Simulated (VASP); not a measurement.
# Ta2N in VASP: a series of runs

The runs below take Ta2N through single point, with PBE+D3(BJ).

Everything below comes from runs of VASP 6.6.1. Logs are shortened: lines on timing, memory, paths and dates and some standing lists are left out, and cuts for length are marked.

### Step 1. The cell of the first run

The cell holds a slab with vacuum, 6 atoms: a = 3.071 Å, b = 3.071 Å, c = 22.214 Å, α = 90.00°, β = 90.00°, γ = 120.00°.

### Step 2. Single point, PBE+D3(BJ)

INCAR reads:

```
PREC = Accurate ; ENCUT = 520
EDIFF = 1E-6 ; ISMEAR = 0
SIGMA = 0.1 ; LREAL = F
LASPH = T ; NELM = 120
ALGO = Normal ; ISIF = 2
LWAVE = F ; LCHARG = T
LDIPOL = T ; IDIPOL = 3
DIPOL = 0.5 0.5 0.395 ; GGA = PE
IVDW = 12 ; LELF = T
LVHAR = T ; LVACPOTAV = T
NBANDS = 36 ; GGA_COMPAT = F
NELMDL = -8
```

KPOINTS reads:

```
regular mesh
0
Gamma
  12 12 1
```

POSCAR reads:

```
Ta2N
1.0
    3.0708588097      0.0000000000      0.0000000000
   -1.5354294049      2.6594417407      0.0000000000
    0.0000000000      0.0000000000     22.2140388663
Ta N
4 2
Direct
    0.3333333333      0.6666666667      0.3086795460
    0.6666666667      0.3333333333      0.2025745983
    0.0000000000      1.0000000000      0.5880983168
    0.3333333333      0.6666666667      0.4819933690
    0.0000000000      0.0000000000      0.2556270722
   -0.3333333333      0.3333333333      0.5350458429
```

Potentials or basis: VASP PAW PBE potentials, release 64 (Ta_pv, N).

On the command line:

```
> cat potpaw_PBE.64/Ta_pv/POTCAR potpaw_PBE.64/N/POTCAR > POTCAR
> mpirun -np 1 vasp_std > vasp.out
```

OUTCAR:

```text
PREC = Accurate
   ENCUT = 520
   EDIFF = 1E-6
   ISMEAR = 0
   LREAL = F
   LASPH = T
   NELM = 120
   ISIF = 2
   GGA = PE
   IVDW = 12
   NELMDL = -8
 IVDW          = 12

 ion  position               nearest neighbor table
   1  0.333  0.667  0.309-   5 2.13   5 2.13   5 2.13   2 2.95   2 2.95   2 2.95
   2  0.667  0.333  0.203-   5 2.13   5 2.13   5 2.13   1 2.95   1 2.95   1 2.95
   3  0.000  0.000  0.588-   6 2.13   6 2.13   6 2.13   4 2.95   4 2.95   4 2.95
   4  0.333  0.667  0.482-   6 2.13   6 2.13   6 2.13   3 2.95   3 2.95   3 2.95
   5  0.000  0.000  0.256-   1 2.13   1 2.13   1 2.13   2 2.13   2 2.13   2 2.13
   6  0.667  0.333  0.535-   4 2.13   3 2.13   4 2.13   3 2.13   3 2.13   4 2.13

  LATTYP: Found a hexagonal cell.
 ALAT       =     3.0708588097
 C/A-ratio  =     7.2338196716

  Lattice vectors:

 A1 = (   3.0708588097,   0.0000000000,   0.0000000000)
 A2 = (  -1.5354294049,   2.6594417407,   0.0000000000)
 A3 = (   0.0000000000,   0.0000000000,  22.2140388663)

Analysis of symmetry for initial positions (statically):
=====================================================================
 Subroutine PRICEL returns:
 Original cell was already a primitive cell.

 Routine SETGRP: Setting up the symmetry group for a
 hexagonal supercell.

 Subroutine GETGRP returns: Found 12 space group operations
 (whereof  6 operations were pure point group operations)
 out of a pool of 24 trial point group operations.

The static configuration has the point symmetry C_3v.
 The point group associated with its full space group is D_3d.

Analysis of symmetry for dynamics (positions and initial velocities):
=====================================================================
 Subroutine PRICEL returns:
 Original cell was already a primitive cell.

 Routine SETGRP: Setting up the symmetry group for a
 hexagonal supercell.

 Subroutine GETGRP returns: Found 12 space group operations
 (whereof  6 operations were pure point group operations)
 out of a pool of 24 trial point group operations.

The dynamic configuration has the point symmetry C_3v.
 The point group associated with its full space group is D_3d.

 Subroutine INISYM returns: Found 12 space group operations
 (whereof  6 operations are pure point group operations),
 and found     1 'primitive' translations

----------------------------------------------------------------------------------------

                                     Primitive cell

  volume of cell :     181.4169

  direct lattice vectors                    reciprocal lattice vectors
[... 99 lines left out ...]
   PSTRESS=    0.0 pullay stress
   NELECT =      54.0000    total number of electrons
   NUPDOWN=      -1.0000    fix difference up-down
   EMIN   =  10.00;   EMAX   =-10.00  energy-range for DOS
   EFERMI =   0.00;   METHOD = LEGACY
   ISMEAR =     0;   SIGMA  =   0.10  broadening in eV -4-tet -1-fermi 0-gaus
   EFERMI_NEDOS =   21; number of points for ismear=-14 and -15
   IALGO  =     38    algorithm
   IMIX   =      4    mixing-type and parameters
     AMIX     =   0.40;   BMIX     =  1.00
     AMIX_MAG =   1.60;   BMIX_MAG =  1.00
  volume/ion in A,a.u.               =      30.24       204.04
  Fermi-wavevector in a.u.,A,eV,Ry     =   1.093067  2.065597 16.256180  1.194796
  Thomas-Fermi vector in A             =   2.229345
   LORBIT       =      0    0 simple, 1 ext, 2 COOP (PROOUT), +10 PAW based schemes
   GGA     = PE    functional components
   LHFCALC =     F    Hartree Fock is set to
   AEXX    =    0.0000 exact exchange contribution
   IVDW    =    12    specifies the selected vdW correction
   LEPSILON=     F    determine dielectric tensor
   LRPA    =     F    only Hartree local field effects (RPA)
 non-spin polarized calculation
 Gauss-broadening in eV      SIGMA  =   0.10
  energy-cutoff  :      520.00
  volume of cell :      181.42
 maximum number of plane-waves:      4916
 NGX is ok and might be reduce to    24
   NGX = 11   NGY = 11   NGZ = 83

 dipolmoment           0.000000      0.000000      0.000152 electrons x Angstroem

 number of electron      54.0000001 magnetization

 dipolmoment           0.000000      0.000000     -0.000003 electrons x Angstroem

 Free energy of the ion-electron system (eV)
  ---------------------------------------------------
  ext. energy  EPLUGINS =         0.00000000
  ---------------------------------------------------
  free energy    TOTEN  =       -63.07256398 eV

  energy without entropy =      -63.04506052  energy(sigma->0) =      -63.05881225

 E-fermi :   0.8131     XC(G=0):  -6.9210

 val. band max:        0.7860927019   @ k =   0.4167   0.0833   0.0000
 cond. band min:       0.8249640117   @ k =   0.2500   0.1667   0.0000
 fundamental gap:      0.0388713098
 Fermi energy:         0.8131039421

 k-point     1 :       0.0000    0.0000    0.0000
  band No.  band energies     occupation
      1     -34.9656      2.00000
      2     -34.9583      2.00000
      3     -34.2694      2.00000
      4     -34.2609      2.00000
      5     -34.0727      2.00000
      6     -34.0727      2.00000
[... 730 lines left out ...]
     35       3.9137      0.00000
     36       4.4452      0.00000

------------------------ aborting loop because EDIFF is reached ----------------------------------------

 Edisp (eV)   -2.08325

 E8    (eV) :    -1.0369

  FORCE on cell =-STRESS in cart. coord.  units (eV):
  Direction    XX          YY          ZZ          XY          YZ          ZX
  --------------------------------------------------------------------------------------
  -------------------------------------------------------------------------------------
  Total      -0.03974    -0.03974    -2.98103     0.00000     0.00000     0.00000
  in kB      -0.35094    -0.35094   -26.32687     0.00000     0.00000     0.00000
  external pressure =       -9.01 kB  Pullay stress =        0.00 kB

 VOLUME and BASIS-vectors are now :
 -----------------------------------------------------------------------------
  energy-cutoff  :      520.00
  volume of cell :      181.42
      direct lattice vectors                 reciprocal lattice vectors
     3.070858810  0.000000000  0.000000000     0.325641803  0.188009383  0.000000000
    -1.535429405  2.659441741  0.000000000     0.000000000  0.376018765  0.000000000
     0.000000000  0.000000000 22.214038866     0.000000000  0.000000000  0.045016577

 POSITION                                       TOTAL-FORCE (eV/Angst)
 -----------------------------------------------------------------------------------
     -0.00000      1.77296      6.85702        -0.000000     -0.000000      0.921745
      1.53543      0.88648      4.50000        -0.000000     -0.000000     -0.154909
      0.00000      0.00000     13.06404         0.000000      0.000000      0.154909
     -0.00000      1.77296     10.70702         0.000000      0.000000     -0.921745
      0.00000      0.00000      5.67851        -0.000000     -0.000000      0.108405
      1.53543      0.88648     11.88553         0.000000      0.000000     -0.108405
 -----------------------------------------------------------------------------------
    total drift:                               -0.000000      0.000000     -0.000010

  FREE ENERGIE OF THE ION-ELECTRON SYSTEM (eV)
  ---------------------------------------------------
  free  energy   TOTEN  =       -65.1558121328 eV

  energy  without entropy=      -65.1283086780  energy(sigma->0) =      -65.14206041

 vacuum level on the upper side and lower side of the slab         5.609         5.609
```

OSZICAR:

```text
N       E                     dE             d eps       ncg     rms          rms(c)
DAV:   1     0.486567745558E+03    0.48657E+03   -0.30186E+04  1568   0.138E+03
DAV:   2    -0.383361499086E+02   -0.52490E+03   -0.51399E+03  1616   0.389E+02
DAV:   3    -0.698778339929E+02   -0.31542E+02   -0.30817E+02  1776   0.849E+01
[... 18 lines left out ...]
DAV:  22    -0.630725443991E+02   -0.43363E-04   -0.71882E-06  1276   0.103E-02    0.174E-03
DAV:  23    -0.630725607451E+02   -0.16346E-04   -0.19615E-06  1052   0.608E-03    0.928E-04
DAV:  24    -0.630725623273E+02   -0.15822E-05   -0.17175E-07   776   0.215E-03    0.313E-04
DAV:  25    -0.630725634690E+02   -0.11417E-05   -0.84411E-08   800   0.124E-03    0.207E-04
DAV:  26    -0.630725639786E+02   -0.50961E-06   -0.50620E-08   756   0.830E-04
   1 F= -.65155812E+02 E0= -.65142060E+02  d E =-.275035E-01
```

stdout:

```text
POSCAR found type information on POSCAR TaN
 POSCAR found :  2 types and       6 ions
 scaLAPACK will be used
 LDA part: xc-table for (Slater+PW92), standard interpolation
 POSCAR, INCAR and KPOINTS ok, starting setup
 FFT: planning ... GRIDC
 FFT: planning ... GRID_SOFT
 FFT: planning ... GRID
 WAVECAR not read
 entering main loop
 -----------------------------------------------------------------------------
|                                                                             |
|           W    W    AA    RRRRR   N    N  II  N    N   GGGG   !!!           |
|           W    W   A  A   R    R  NN   N  II  NN   N  G    G  !!!           |
|           W    W  A    A  R    R  N N  N  II  N N  N  G       !!!           |
|           W WW W  AAAAAA  RRRRR   N  N N  II  N  N N  G  GGG   !            |
|           WW  WW  A    A  R   R   N   NN  II  N   NN  G    G                |
|           W    W  A    A  R    R  N    N  II  N    N   GGGG   !!!           |
|                                                                             |
|     Did not find any points to average over, which means that no vacuum     |
|     field-free region was found. Please increase the size of  your cell     |
|     in the dimension of the dipole correction to obtain accurate            |
|     workfunction values.                                                    |
|                                                                             |
 -----------------------------------------------------------------------------
```

Wall time 6.3 min (1 thread of Intel Xeon 8259CL, shared host); peak memory 0.36 GiB.

What came out:

| Item | Value |
| --- | --- |
| Free energy | -65.1558 eV |
| Largest force | 0.922 eV/Å |
| Band gap on the k mesh | zero (bands 27 and 28 overlap by 1.23 eV) |
| Dispersion energy per atom | -0.347 eV |

Forces on the atoms (eV/Å):
```
Ta   0.000  0.000  0.922
Ta   0.000  0.000 -0.155
Ta   0.000  0.000  0.155
Ta   0.000  0.000 -0.922
N    0.000  0.000  0.108
N    0.000  0.000 -0.108
```

Caveat: spin-orbit coupling is left out, which moves the levels of the heavy elements.

### Step 3. Single point, PBE+D3(BJ) (layers slid over each other)

INCAR reads:

```
SYSTEM = Ta2N
PREC     = Accurate       ! precision mode
ENCUT    = 520            ! plane-wave cutoff, eV
EDIFF    = 1E-6           ! SCF threshold, eV
ISMEAR   = 0              ! smearing method
SIGMA    = 0.1            ! smearing width, eV
LREAL    = .False.        ! projectors in reciprocal space
LASPH    = .True.         ! aspherical terms in the spheres
NELM     = 120            ! most SCF steps
ALGO     = Normal         ! electronic algorithm
ISIF     = 2              ! what is computed and relaxed
LWAVE    = .False.        ! write WAVECAR
LCHARG   = .False.        ! write CHGCAR
LDIPOL   = .True.       
IDIPOL   = 3            
DIPOL    = 0.5 0.5 0.395
GGA      = PE             ! functional
IVDW     = 12             ! dispersion correction
NBANDS   = 36             ! bands
GGA_COMPAT= .False.      
NELMDL   = -8
```

KPOINTS reads:

```
regular mesh
0
Gamma
  12 12 1
  0 0 0
```

POSCAR reads:

```
Ta2N
1.0
    3.0708588097      0.0000000000      0.0000000000
   -1.5354294049      2.6594417407      0.0000000000
    0.0000000000      0.0000000000     22.2140388663
Ta N
4 2
Direct
    0.3333333333      0.6666666667      0.3086795460
    0.6666666667      0.3333333333      0.2025745983
    0.3333333333      1.6666666667      0.5880983168
    0.6666666667      1.3333333333      0.4819933690
    0.0000000000      0.0000000000      0.2556270722
    0.0000000000      1.0000000000      0.5350458429
```

Potentials or basis: VASP PAW PBE potentials, release 64 (Ta_pv, N).

On the command line:

```
> cat potpaw_PBE.64/Ta_pv/POTCAR potpaw_PBE.64/N/POTCAR > POTCAR
> mpirun -np 1 vasp_std > vasp.out
```

It took 5.8 min on 1 thread of Intel Xeon 8259CL, shared host; peak memory 0.36 GiB.

Results (log left out):

* Free energy: -65.4367 eV
* Largest force: 1.518 eV/Å
* Band gap on the k mesh: zero (bands 27 and 28 overlap by 1.72 eV)
* Dispersion energy per atom: -0.347 eV

Forces in eV/Å, atoms in the order of the input:
```
Ta   0.000  0.000  1.518
Ta   0.000  0.000 -0.204
Ta   0.000  0.000  0.204
Ta   0.000  0.000 -1.518
N    0.000  0.000  0.077
N    0.000  0.000 -0.077
```

Levels at points of the mesh, in eV from the Fermi level:
| k point | band 25 | band 26 | band 27 | band 28 | band 29 | band 30 |
| --- | --- | --- | --- | --- | --- | --- |
| (0.00, 0.00, 0.00) | -0.92 | -0.63 | -0.63 | -0.61 | -0.61 | 0.81 |
| (0.50, 0.00, 0.00) | -0.21 | -0.21 | 1.11 | 1.21 | 1.68 | 1.80 |

Caveat: the cell differs from its parent crystal (layers slid over each other); spin-orbit coupling is left out, which moves the levels of the heavy elements.

### Step 4. Single point, PBE+D3(BJ) (layers slid over each other)

INCAR reads:

```
PREC = Accurate
ENCUT = 520
EDIFF = 1E-6
ISMEAR = 0
SIGMA = 0.1
LREAL = F
LASPH = T
NELM = 120
ALGO = Normal
ISIF = 2
LWAVE = F
LCHARG = F
LDIPOL = T
IDIPOL = 3
DIPOL = 0.5 0.5 0.395
GGA = PE
IVDW = 12
NBANDS = 36
GGA_COMPAT = F
NELMDL = -8
```

KPOINTS reads:

```
Automatic mesh
0
Gamma
  12 12 1
```

POSCAR reads:

```
Ta2N
1.0
    3.0708588097      0.0000000000      0.0000000000
   -1.5354294049      2.6594417407      0.0000000000
    0.0000000000      0.0000000000     22.2140388663
Ta N
4 2
Direct
    0.3333333333      0.6666666667      0.3086795460
    0.6666666667      0.3333333333      0.2025745983
    0.6666666667      1.3333333333      0.5880983168
    1.0000000000      1.0000000000      0.4819933690
    0.0000000000      0.0000000000      0.2556270722
    0.3333333333      0.6666666667      0.5350458429
```

Potentials or basis: VASP PAW PBE potentials, release 64 (Ta_pv, N).

On the command line:

```
> cat potpaw_PBE.64/Ta_pv/POTCAR potpaw_PBE.64/N/POTCAR > POTCAR
> mpirun -np 1 vasp_std > vasp.out
```

OUTCAR:

```text
PREC = Accurate
   ENCUT = 520
   EDIFF = 1E-6
   ISMEAR = 0
   LREAL = F
   LASPH = T
   NELM = 120
   ISIF = 2
   GGA = PE
   IVDW = 12
   NELMDL = -8
 IVDW          = 12

 ion  position               nearest neighbor table
   1  0.333  0.667  0.309-   5 2.13   5 2.13   5 2.13   2 2.95   2 2.95   2 2.95
   2  0.667  0.333  0.203-   5 2.13   5 2.13   5 2.13   1 2.95   1 2.95   1 2.95
   3  0.667  0.333  0.588-   6 2.13   6 2.13   6 2.13   4 2.95   4 2.95   4 2.95
   4  0.000  0.000  0.482-   6 2.13   6 2.13   6 2.13   3 2.95   3 2.95   3 2.95
   5  0.000  0.000  0.256-   1 2.13   1 2.13   1 2.13   2 2.13   2 2.13   2 2.13
   6  0.333  0.667  0.535-   3 2.13   4 2.13   3 2.13   4 2.13   4 2.13   3 2.13

  LATTYP: Found a hexagonal cell.
[... 952 lines left out ...]
  Total       0.17988     0.17988    -4.15446    -0.00000     0.00000     0.00000
  in kB       1.58863     1.58863   -36.68998    -0.00000     0.00000     0.00000
  external pressure =      -11.17 kB  Pullay stress =        0.00 kB

 VOLUME and BASIS-vectors are now :
 -----------------------------------------------------------------------------
  energy-cutoff  :      520.00
  volume of cell :      181.42
      direct lattice vectors                 reciprocal lattice vectors
     3.070858810  0.000000000  0.000000000     0.325641803  0.188009383  0.000000000
    -1.535429405  2.659441741  0.000000000     0.000000000  0.376018765  0.000000000
     0.000000000  0.000000000 22.214038866     0.000000000  0.000000000  0.045016577

 POSITION                                       TOTAL-FORCE (eV/Angst)
 -----------------------------------------------------------------------------------
     -0.00000      1.77296      6.85702        -0.000000     -0.000000      1.313876
      1.53543      0.88648      4.50000         0.000000     -0.000000     -0.192608
      1.53543      0.88648     13.06404        -0.000000      0.000000      0.192608
      0.00000      0.00000     10.70702        -0.000000      0.000000     -1.313876
      0.00000      0.00000      5.67851         0.000000     -0.000000      0.106050
     -0.00000      1.77296     11.88553        -0.000000     -0.000000     -0.106050
 -----------------------------------------------------------------------------------
    total drift:                                0.000000     -0.000000     -0.000079

  FREE ENERGIE OF THE ION-ELECTRON SYSTEM (eV)
  ---------------------------------------------------
  free  energy   TOTEN  =       -65.3434815587 eV

  energy  without entropy=      -65.3216804715  energy(sigma->0) =      -65.33258102

 vacuum level on the upper side and lower side of the slab         5.417         5.421
```

OSZICAR:

```text
N       E                     dE             d eps       ncg     rms          rms(c)
DAV:   1     0.492624997742E+03    0.49262E+03   -0.30086E+04  1544   0.138E+03
DAV:   2    -0.386047496882E+02   -0.53123E+03   -0.52040E+03  1656   0.390E+02
DAV:   3    -0.700077664735E+02   -0.31403E+02   -0.30736E+02  1772   0.855E+01
[... 18 lines left out ...]
DAV:  22    -0.632610202769E+02   -0.26266E-04   -0.41717E-06  1252   0.738E-03    0.244E-03
DAV:  23    -0.632610522782E+02   -0.32001E-04   -0.51977E-06  1112   0.915E-03    0.988E-04
DAV:  24    -0.632610561000E+02   -0.38217E-05   -0.38881E-07   820   0.319E-03    0.523E-04
DAV:  25    -0.632610584891E+02   -0.23891E-05   -0.24673E-07   844   0.204E-03    0.263E-04
DAV:  26    -0.632610589773E+02   -0.48824E-06   -0.56420E-08   756   0.106E-03
   1 F= -.65343482E+02 E0= -.65332581E+02  d E =-.218011E-01
```

stdout:

```text
POSCAR found type information on POSCAR TaN
 POSCAR found :  2 types and       6 ions
 scaLAPACK will be used
 LDA part: xc-table for (Slater+PW92), standard interpolation
 POSCAR, INCAR and KPOINTS ok, starting setup
 FFT: planning ... GRIDC
 FFT: planning ... GRID_SOFT
 FFT: planning ... GRID
 WAVECAR not read
 entering main loop
```

It took 6.5 min on 1 thread of Intel Xeon 8259CL, shared host; peak memory 0.36 GiB.

What came out:

```
Free energy                : -65.3435 eV
Largest force              : 1.314 eV/Å
Band gap on the k mesh     : zero (bands 27 and 28 overlap by 1.63 eV)
Dispersion energy per atom : -0.347 eV
```

Forces in eV/Å, atoms in the order of the input:
```
Ta   0.000  0.000  1.314
Ta   0.000  0.000 -0.193
Ta   0.000  0.000  0.193
Ta   0.000  0.000 -1.314
N    0.000  0.000  0.106
N    0.000  0.000 -0.106
```

Caveat: the cell differs from its parent crystal (layers slid over each other); spin-orbit coupling is left out, which moves the levels of the heavy elements.

### Step 5. Overview

```csv
cell,gap on the mesh (eV),largest force (eV/Å)
"as given, atomic positions A",none,0.92
"as given, atomic positions B",none,1.52
"as given, atomic positions C",none,1.31
```

Alike in all rows: task single point; level PBE+D3(BJ); potentials or basis VASP PAW PBE potentials, release 64 (Ta_pv, N); no spin polarisation; k mesh 12 × 12 × 1; cutoff (eV) 520; smearing gaussian 0.1 eV.

Caveats: spin-orbit coupling is left out, which moves the levels of the heavy elements.

Total energies depend on the potentials used, so only differences within one code and one set of settings carry meaning.

The gap in the log of VASP goes by the Fermi energy; the results here count the filled bands.